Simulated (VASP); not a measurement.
Here is a VASP 6.6.1 calculation.

The input INCAR:

```
SYSTEM = Cs
ALGO = Normal ; EDIFF = 1E-6
ENCUT = 500 ; GGA = RE
GGA_COMPAT = .FALSE. ; ISIF = 2
ISMEAR = -1 ; LASPH = .TRUE.
LCHARG = .FALSE. ; LORBIT = 11
LORBMOM = .TRUE. ; LREAL = .FALSE.
LSORBIT = .TRUE. ; LWAVE = .FALSE.
MAGMOM = 0 0 0 ; NBANDS = 20
NELM = 200 ; PREC = Accurate
SIGMA = 0.1
```

The input KPOINTS:

```
k-points
0
G
  7 7 7
  0 0 0
```

The input POSCAR:

```
Cs
1.0
   -3.1815193237      3.1815193237      3.1815193237
    3.1815193237     -3.1815193237      3.1815193237
    3.1815193237      3.1815193237     -3.1815193237
Cs
1
Direct
    0.0000000000      0.0000000000      0.0000000000
```

Potentials or basis: VASP PAW PBE potentials, release 64 (Cs_sv).

Launch:

```console
$ cat potpaw_PBE.64/Cs_sv/POTCAR > POTCAR
$ mpirun -np 1 vasp_ncl > vasp.out
```

Predict the pressure.

0.0 GPa.

What does it give for the net moment?

0.00 μB per cell.

Moments on the atoms (μB; x, y, z):
```
Cs  0.00 0.00 0.00
```

Caveat: the PAW data sets were made with another functional, which shifts forces and pressure a little.

The revPBE single point with spin-orbit coupling behind this took 94 s of wall time on one MPI rank of Intel Xeon 8481C. The host was shared with other jobs, which can slow a run.
